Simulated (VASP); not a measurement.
# La16HO24 (a cell with a defect) in VASP: single point with PBE

Aim: the single point of La16HO24 (a cell with a defect) with PBE.

Program: VASP 6.6.1. These are calculated values, not measurements. Logs are shortened: lines on timing, memory, paths and dates and some standing lists are left out, and cuts for length are marked.

### Step 1. The cell of the first run

The cell holds a defect, 41 atoms: a = 7.881 Å, b = 7.881 Å, c = 12.376 Å, α = 90.00°, β = 90.00°, γ = 120.00°.

### Step 2. Single point, PBE

Input file INCAR:

```
PREC     = Accurate       # precision mode
ENCUT    = 520            # plane-wave cutoff, eV
EDIFF    = 1E-6           # SCF threshold, eV
ISMEAR   = -1             # smearing method
SIGMA    = 0.01           # smearing width, eV
LREAL    = Auto         
LASPH    = T              # aspherical terms in the spheres
NELM     = 100            # most SCF steps
ALGO     = Normal         # electronic algorithm
ISIF     = 2              # what is computed and relaxed
LWAVE    = F              # write WAVECAR
LCHARG   = F              # write CHGCAR
GGA      = PE             # functional
NBANDS   = 186            # bands
NELECT   = 320.0
```

Input file KPOINTS:

```
Automatic mesh
0
Gamma
  1 1 1
  0.25 0.25 0.25
```

Input file POSCAR:

```
La16HO24
1.0
    7.8811453700     -0.0000000600      0.0000000000
   -3.9405726400      6.8252721300      0.0000000000
    0.0000000000      0.0000000000     12.3757188400
La O H
16 24 1
Direct
    0.3362869857      0.1648249328      0.3727763259
    0.1712476282      0.3398986833      0.1232947370
    0.3371424293      0.1677237183      0.8747375518
    0.1553173646      0.3313271568      0.6270150526
    0.3350360366      0.6712353636      0.3733101131
    0.1682710360      0.8380229976      0.1191786125
    0.3381433998      0.6696273692      0.8748421114
    0.1656268754      0.8380049764      0.6221270942
    0.8387644902      0.1688779624      0.3740869569
    0.6676968981      0.3395167249      0.1231076772
    0.8388865698      0.1701747605      0.8849582914
    0.6757811320      0.3282985642      0.6269092810
    0.8416528323      0.6700943147      0.3730804699
    0.6669014683      0.8352071436      0.1234510916
    0.8357153998      0.6685907848      0.8747797312
    0.6767419200      0.8569702320      0.6273583862
    0.3368136475      0.1680586500      0.1769832547
    0.1732494809      0.3397298989      0.3233593985
    0.0055396912     -0.0001068089     -0.0016247137
    0.3409994836      0.1756801777      0.6722464454
    0.1683237614      0.3373540228      0.8247621922
   -0.0006666820      0.0097924301      0.5040239747
    0.3363813847      0.6702852184      0.1777377160
    0.1691267947      0.8378162660      0.3247234405
    0.0053261017      0.5082443504     -0.0007037167
    0.3420776983      0.6662534378      0.6712155558
    0.1661781195      0.8362413837      0.8160928776
   -0.0006672314      0.4950982079      0.5021941012
    0.8376569141      0.1689812550      0.1744376248
    0.6676523311      0.3390654608      0.3233680445
    0.4964838377     -0.0003782956     -0.0015654848
    0.8388989563      0.1726430870      0.6864684880
    0.6695351160      0.3365859993      0.8246812272
    0.5137761213      0.0097659155      0.5032868054
    0.8386324164      0.6699127834      0.1777950864
    0.6672740516      0.8340855766      0.3242675478
    0.5046703133      0.5063962234      0.0014466230
    0.8249381593      0.6636706879      0.6697357226
    0.6703916656      0.8413617700      0.8240291438
    0.5002731908      0.4995973736      0.4923246139
    0.5122212621      0.5131008646      0.5703178208
```

Potentials or basis: VASP PAW PBE potentials, release 64 (La, O, H).

The run is started by

```sh
$ cat potpaw_PBE.64/La/POTCAR potpaw_PBE.64/O/POTCAR potpaw_PBE.64/H/POTCAR > POTCAR
$ mpirun -np 1 vasp_std > vasp.out
```

OUTCAR:

```text
PREC = Accurate
   ENCUT = 520
   EDIFF = 1E-6
   ISMEAR = -1
   LREAL = Auto
   LASPH = T
   NELM = 100
   ISIF = 2
   GGA = PE
   NELECT = 320.0

 ion  position               nearest neighbor table
   1  0.336  0.165  0.373-  24 2.31  30 2.34  18 2.39  17 2.42  40 2.72  34 2.79  22 2.82
   2  0.171  0.340  0.123-  23 2.35  29 2.36  17 2.40  18 2.48  37 2.73  25 2.75  19 2.79
   3  0.337  0.168  0.875-  33 2.35  27 2.38  21 2.39  20 2.51  31 2.71  19 2.73  37 2.79
   4  0.155  0.331  0.627-  32 2.28  26 2.36  20 2.40  21 2.45  22 2.67  28 2.67
   5  0.335  0.671  0.373-  18 2.35  36 2.35  24 2.35  23 2.42  40 2.73  28 2.79  34 2.82
   6  0.168  0.838  0.119-  17 2.36  35 2.36  23 2.40  24 2.54  19 2.67  31 2.69  25 2.70
   7  0.338  0.670  0.875-  21 2.35  39 2.35  27 2.42  26 2.52  31 2.72  37 2.74  25 2.74
   8  0.166  0.838  0.622-  20 2.39  38 2.40  27 2.40  26 2.45  22 2.73  28 2.77  34 2.79
   9  0.839  0.169  0.374-  36 2.37  18 2.37  30 2.41  29 2.47  22 2.71  28 2.73  34 2.73
  10  0.668  0.340  0.123-  35 2.35  17 2.36  29 2.41  30 2.48  37 2.71  25 2.77  31 2.79
  11  0.839  0.170  0.885-  39 2.37  21 2.37  33 2.41  32 2.46  19 2.69  25 2.71  31 2.73
  12  0.676  0.328  0.627-  32 2.30  38 2.35  20 2.36  33 2.45  34 2.66  28 2.69
  13  0.842  0.670  0.373-  24 2.31  30 2.34  36 2.39  35 2.42  40 2.76  28 2.78
  14  0.667  0.835  0.123-  23 2.35  29 2.36  35 2.40  36 2.49  37 2.70  31 2.76  19 2.78
  15  0.836  0.669  0.875-  33 2.35  27 2.37  39 2.39  38 2.54  25 2.73  19 2.73  37 2.75
  16  0.677  0.857  0.627-  32 2.28  26 2.35  38 2.40  39 2.44  34 2.65  22 2.68
  17  0.337  0.168  0.177-  10 2.36   6 2.36   2 2.40   1 2.42
  18  0.173  0.340  0.323-   5 2.35   9 2.37   1 2.39   2 2.48
  19  0.006  1.000  0.998-   6 2.67  11 2.69  15 2.73   3 2.73  14 2.78   2 2.79
  20  0.341  0.176  0.672-  12 2.36   8 2.39   4 2.40   3 2.51
  21  0.168  0.337  0.825-   7 2.35  11 2.37   3 2.39   4 2.45
  22  0.999  0.010  0.504-   4 2.67  16 2.68   9 2.71   8 2.73   1 2.82
  23  0.336  0.670  0.178-   2 2.35  14 2.35   6 2.40   5 2.42
  24  0.169  0.838  0.325-   1 2.31  13 2.31   5 2.35   6 2.54
  25  0.005  0.508  0.999-   6 2.70  11 2.71  15 2.73   7 2.74   2 2.75  10 2.77
  26  0.342  0.666  0.671-  16 2.35   4 2.36   8 2.45   7 2.52
  27  0.166  0.836  0.816-  15 2.37   3 2.38   8 2.40   7 2.42
  28  0.999  0.495  0.502-   4 2.67  12 2.69   9 2.73   8 2.77  13 2.78   5 2.79
  29  0.838  0.169  0.174-   2 2.36  14 2.36  10 2.41   9 2.47
  30  0.668  0.339  0.323-  13 2.34   1 2.34   9 2.41  10 2.48
  31  0.496  1.000  0.998-   6 2.69   3 2.71   7 2.72  11 2.73  14 2.76  10 2.79
  32  0.839  0.173  0.686-  16 2.28   4 2.28  12 2.30  11 2.46
  33  0.670  0.337  0.825-  15 2.35   3 2.35  11 2.41  12 2.45
  34  0.514  0.010  0.503-  16 2.65  12 2.66   9 2.73   1 2.79   8 2.79   5 2.82
  35  0.839  0.670  0.178-  10 2.35   6 2.36  14 2.40  13 2.42
  36  0.667  0.834  0.324-   5 2.35   9 2.37  13 2.39  14 2.49
  37  0.505  0.506  0.001-  14 2.70  10 2.71   2 2.73   7 2.74  15 2.75   3 2.79
  38  0.825  0.664  0.670-  12 2.35  16 2.40   8 2.40  15 2.54
  39  0.670  0.841  0.824-   7 2.35  11 2.37  15 2.39  16 2.44
  40  0.500  0.500  0.492-  41 0.97   1 2.72   5 2.73  13 2.76
  41  0.512  0.513  0.570-  40 0.97

  LATTYP: Found a hexagonal cell.
 ALAT       =     7.8811453700
 C/A-ratio  =     1.5702944507

  Lattice vectors:

 A1 = (   7.8811453700,  -0.0000000600,   0.0000000000)
 A2 = (  -3.9405726400,   6.8252721300,   0.0000000000)
 A3 = (   0.0000000000,   0.0000000000,  12.3757188400)

Analysis of symmetry for initial positions (statically):
=====================================================================
 Subroutine PRICEL returns:
 Original cell was already a primitive cell.

 Routine SETGRP: Setting up the symmetry group for a
 hexagonal supercell.

 Subroutine GETGRP returns: Found  1 space group operations
 (whereof  1 operations were pure point group operations)
 out of a pool of 24 trial point group operations.

The static configuration has the point symmetry C_1 .

Analysis of symmetry for dynamics (positions and initial velocities):
=====================================================================
 Subroutine PRICEL returns:
 Original cell was already a primitive cell.

 Routine SETGRP: Setting up the symmetry group for a
 hexagonal supercell.

 Subroutine GETGRP returns: Found  1 space group operations
 (whereof  1 operations were pure point group operations)
 out of a pool of 24 trial point group operations.

The dynamic configuration has the point symmetry C_1 .

 Subroutine INISYM returns: Found  1 space group operations
 (whereof  1 operations are pure point group operations),
 and found     1 'primitive' translations

[... 110 lines left out ...]

  Cartesian coordinates                     Fractional coordinates (reciprocal lattice)
     0.126885111  0.073257152  0.000000000     1.000000000  0.000000000  0.000000000
     0.000000001  0.146514305  0.000000000     0.000000000  1.000000000  0.000000000
     0.000000000  0.000000000  0.080803387     0.000000000  0.000000000  1.000000000

  Length of vectors
     0.146514305  0.146514305  0.080803387

  Shift w.r.t. Gamma in fractional coordinates (k-lattice)
     0.250000000  0.250000000  0.250000000

 Subroutine IBZKPT returns following result:
 ===========================================

 Found      6 irreducible k-points:

 Following reciprocal coordinates:
            Coordinates               Weight
  0.250000  0.250000  0.250000      2.000000
 -0.250000  0.500000  0.250000      2.000000
  0.500000  0.250000  0.250000      2.000000
 -0.250000 -0.250000  0.250000      2.000000
  0.250000  0.500000  0.250000      2.000000
  0.500000 -0.250000  0.250000      2.000000
   k-points           NKPTS =      6   k-points in BZ     NKDIM =      6   number of bands    NBANDS=    186
   number of dos      NEDOS =    301   number of ions     NIONS =     41
   total plane-waves  NPLWV = 345600
   dimension x,y,z NGX =    60 NGY =   60 NGZ =   96
   dimension x,y,z NGXF=   120 NGYF=  120 NGZF=  192
   ions per type =              16  24   1
   NGX,Y,Z   is equivalent  to a cutoff of  12.66, 12.66, 12.90 a.u.
   NGXF,Y,Z  is equivalent  to a cutoff of  25.31, 25.31, 25.79 a.u.
 SYSTEM =  unknown system
   PREC   = accura    normal or accurate (medium, high low for compatibility)
   ISTART =      0    job   : 0-new  1-cont  2-samecut
   ICHARG =      2    charge: 1-file 2-atom 10-const
   ISPIN  =      1    spin polarized calculation?
   LNONCOLLINEAR =      F non collinear calculations
   LSORBIT =      F    spin-orbit coupling
   LASPH  =      T    aspherical Exc in radial PAW
   ENCUT  =  520.0 eV  38.22 Ry    6.18 a.u.  14.65 14.65 23.01*2*pi/ulx,y,z
   NELM   =    100;   NELMIN=  2; NELMDL= -5     # of ELM steps
   EDIFF  = 0.1E-05   stopping-criterion for ELM
   LREAL  =      T    real-space projection
   EDIFFG = 0.1E-04   stopping-criterion for IOM
   NSW    =      0    number of steps for IOM
   IBRION =     -1    ionic relax: 0-MD 1-quasi-New 2-CG
   NFREE  =      0    steps in history (QN), initial steepest desc. (CG)
   ISIF   =      2    stress and relaxation
   ISYM   =      2    0-nonsym 1-usesym 2-fastsym
   POTIM  = 0.5000    time-step for ionic-motion
   TEBEG  =    0.0;   TEEND  =   0.0 temperature during run
   PSTRESS=    0.0 pullay stress
   NELECT =     320.0000    total number of electrons
   NUPDOWN=      -1.0000    fix difference up-down
   EMIN   =  10.00;   EMAX   =-10.00  energy-range for DOS
   EFERMI =   0.00;   METHOD = LEGACY
   ISMEAR =    -1;   SIGMA  =   0.01  broadening in eV -4-tet -1-fermi 0-gaus
   EFERMI_NEDOS =   21; number of points for ismear=-14 and -15
   IALGO  =     38    algorithm
   IMIX   =      4    mixing-type and parameters
     AMIX     =   0.40;   BMIX     =  1.00
     AMIX_MAG =   1.60;   BMIX_MAG =  1.00
  volume/ion in A,a.u.               =      16.24       109.57
  Fermi-wavevector in a.u.,A,eV,Ry     =   1.282424  2.423430 22.376289  1.644611
  Thomas-Fermi vector in A             =   2.414736
   LORBIT       =      0    0 simple, 1 ext, 2 COOP (PROOUT), +10 PAW based schemes
   GGA     = PE    functional components
   LHFCALC =     F    Hartree Fock is set to
   AEXX    =    0.0000 exact exchange contribution
   IVDW    =     0    specifies the selected vdW correction
   LEPSILON=     F    determine dielectric tensor
   LRPA    =     F    only Hartree local field effects (RPA)
 non-spin polarized calculation
  energy-cutoff  :      520.00
  volume of cell :      665.70
 maximum number of plane-waves:     17910
 NGX is ok and might be reduce to    60

 number of electron     319.9999996 magnetization

 Free energy of the ion-electron system (eV)
  ---------------------------------------------------
  ext. energy  EPLUGINS =         0.00000000
  ---------------------------------------------------
  free energy    TOTEN  =      -345.77873336 eV

  energy without entropy =     -345.77873336  energy(sigma->0) =     -345.77873336

 E-fermi :   6.0146     XC(G=0): -10.3767

 val. band max:        5.7713766419   @ k =  -0.2500  -0.2500   0.2500
 cond. band min:       9.6722919680   @ k =   0.2500   0.5000   0.2500
 fundamental gap:      3.9009153262
 Fermi energy:         6.0145979014

 k-point     1 :       0.2500    0.2500    0.2500
  band No.  band energies     occupation
      1     -23.9634      2.00000
      2     -23.9133      2.00000
      3     -23.8986      2.00000
      4     -23.8823      2.00000
      5     -23.8530      2.00000
      6     -23.8347      2.00000
[... 1039 lines left out ...]
    171      10.4961      0.00000
    172      10.5096      0.00000
 [bands above 172 left out]

------------------------ aborting loop because EDIFF is reached ----------------------------------------

  FORCE on cell =-STRESS in cart. coord.  units (eV):
  Direction    XX          YY          ZZ          XY          YZ          ZX
  --------------------------------------------------------------------------------------
  -------------------------------------------------------------------------------------
  Total       -8.3371542     -5.0643141     -9.5832223      1.7217448      0.7815897     -1.3864695
  in kB      -20.0654394    -12.1885341    -23.0644128      4.1438078      1.8810904     -3.3368844
  external PRESSURE =     -18.4394621 kB  Pullay stress =       0.0000000 kB

 VOLUME and BASIS-vectors are now :
 -----------------------------------------------------------------------------
  energy-cutoff  :      520.00
  volume of cell :      665.70
      direct lattice vectors                 reciprocal lattice vectors
     7.881145370 -0.000000060  0.000000000     0.126885111  0.073257152  0.000000000
    -3.940572640  6.825272130  0.000000000     0.000000001  0.146514305  0.000000000
     0.000000000  0.000000000 12.375718840     0.000000000  0.000000000  0.080803387

 POSITION                                       TOTAL-FORCE (eV/Angst)
 -----------------------------------------------------------------------------------
      2.00082      1.12497      4.61337        -0.129300      0.080298     -0.012758
      0.01023      2.31990      1.52586         0.136724     -0.074850      0.014795
      1.99614      1.14476     10.82551        -0.133347      0.070605      0.003130
     -0.08154      2.26140      7.75976         0.113754     -0.060143      0.010616
     -0.00458      4.58136      4.61998        -0.135220      0.077320     -0.027579
     -1.97612      5.71973      1.47492         0.119831     -0.070965      0.008576
[... 33 lines left out ...]
      1.97403      3.40989      6.09287        -0.012216     -0.009769     -0.127159
      2.01498      3.50205      7.05809        -0.008440      0.004503      0.125878
 -----------------------------------------------------------------------------------
    total drift:                                0.003609      0.016876     -0.000730

  FREE ENERGIE OF THE ION-ELECTRON SYSTEM (eV)
  ---------------------------------------------------
  free  energy   TOTEN  =      -345.7787333597 eV

  energy  without entropy=     -345.7787333597  energy(sigma->0) =     -345.77873336
```

Wall time 55 min (1 thread of Intel Xeon Platinum 8259CL at 2.50GHz (Skylake/Cascade Lake), shared host); peak memory 1 GiB.

Results:

```yaml
Free_energy: -345.7787 eV
Largest_force: 0.201 eV/Å
```

Forces on the atoms (eV/Å):
```
La  -0.129  0.080 -0.013
La   0.137 -0.075  0.015
La  -0.133  0.071  0.003
La   0.114 -0.060  0.011
La  -0.135  0.077 -0.028
La   0.120 -0.071  0.009
La  -0.133  0.071 -0.019
La   0.175 -0.098  0.002
La  -0.144  0.086 -0.006
La   0.128 -0.072  0.015
La  -0.123  0.067 -0.014
La   0.121 -0.068  0.040
La  -0.135  0.071 -0.014
La   0.133 -0.076  0.016
La  -0.121  0.077 -0.002
La   0.112 -0.038  0.011
O   -0.119  0.078  0.003
O    0.130 -0.084  0.005
O   -0.007  0.004  0.007
O   -0.153  0.072 -0.008
O    0.124 -0.069  0.000
O    0.001  0.000 -0.002
O   -0.129  0.079  0.000
O    0.129 -0.079  0.011
O    0.003  0.003 -0.004
O   -0.104  0.059 -0.017
O    0.138 -0.077  0.002
O   -0.005 -0.007  0.004
O   -0.138  0.080 -0.008
O    0.119 -0.070 -0.003
O    0.000  0.004 -0.003
O   -0.092  0.035 -0.010
O    0.128 -0.075  0.007
O    0.002  0.006 -0.003
O   -0.124  0.071 -0.001
O    0.137 -0.081  0.002
O    0.003 -0.009 -0.004
O   -0.130  0.101  0.000
O    0.120 -0.079 -0.003
O   -0.012 -0.010 -0.127
H   -0.008  0.005  0.126
```

Levels at points of the mesh, in eV from the Fermi level:
```csv
k point,band 158,band 159,band 160,band 161,band 162,band 163
"(0.25, 0.25, 0.25)",-0.30,-0.29,-0.24,3.70,3.82,3.94
```

Caveat: the cell carries a net charge on a neutralising background, which shifts energy and pressure; the cell is charged against a uniform background, so pressure and absolute levels hang on convention; spin-orbit coupling is left out, which moves the levels of the heavy elements.
